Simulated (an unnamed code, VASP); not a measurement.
YbZn2F2 in VASP and in the unnamed code

```
Zn F Yb
1.0
     1.90263    3.29545    0.00000
    -1.90263    3.29545    0.00000
     0.00000    0.00000    6.36002
Zn F Yb
2 2 1
Direct
  0.33330 0.33340 0.63400
  0.66670 0.66660 0.36600
  0.33330 0.33340 0.25890
  0.66670 0.66660 0.74110
  0.00000 0.00000 0.00000
```

Alike in both runs: task single point; functional r2SCAN; k mesh 7 × 7 × 4; occupations tetrahedron; no spin polarisation.

|  | VASP | unnamed code |
| --- | --- | --- |
| version | VASP 6.6.1 | unnamed code |
| potentials or method | VASP PAW PBE potentials, release 64 (Zn, F, Yb) | PAW plane waves |
| plane-wave cutoff (eV) | 520 | 500 |
| valence electrons in the cell | 62 | 62 |

|  | VASP | unnamed code | unnamed code less VASP |
| --- | --- | --- | --- |
| pressure (GPa) | 6.3 | 6.5 | +0.22 |
| traceless stress, the component that is largest in VASP (GPa) | -6.03 | -6.08 | -0.050 |
| rms of the force components (eV/Å) | 0.582 | 0.572 | -0.0100 |

VASP's potentials were made for PBE, not for r2SCAN. Atom by atom the forces differ by 0.011 eV/Å (rms over components). With one functional, cell and mesh, what is left measures potentials, basis and numerics. The unnamed code's warnings: band table not solved further, product built on unsolved table, tetrahedron derivatives may miss energy slope.

Spin-orbit coupling is off throughout.
